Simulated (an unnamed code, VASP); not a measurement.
## One calculation of In, two programs

```xyz
1
Lattice="-1.9093 1.9093 1.9093 1.9093 -1.9093 1.9093 1.9093 1.9093 -1.9093" Properties=species:S:1:pos:R:3 pbc="T T T"
In    0.0000    0.0000    0.0000
```

Alike in both runs: functional PBE; k mesh 15 × 15 × 15; occupations fermi-dirac, width 0.05 eV; no spin polarisation.

The unnamed code relaxed the structure, and its values are those at the end. VASP's run is a single point on that final structure, the one shown.

|  | VASP | unnamed code |
| --- | --- | --- |
| version | VASP 6.6.1 | unnamed code |
| potentials or method | VASP PAW PBE potentials, release 64 (In_d), cutoff 520 eV | all-electron LAPW, non-relativistic |

|  | VASP | unnamed code | unnamed code less VASP |
| --- | --- | --- | --- |
| pressure (GPa) | -0.1 | 0.0 | +0.15 |

The unnamed code ran all-electron here, and VASP with PAW potentials.

How long it took:

- unnamed code: 22 s of wall time on 1 thread of an Arm Neoverse V1, started by `dft run input.yaml --threads 1 --pin off --max-ram 3072MiB --backend cpu --events-out ev --progress --plain --runs-dir out`.

Each run was timed once on a shared host, so it is rough. The unnamed code's time covers its whole relaxation, of 3 steps. The unnamed code was a development build. These times show the scale of the cost.
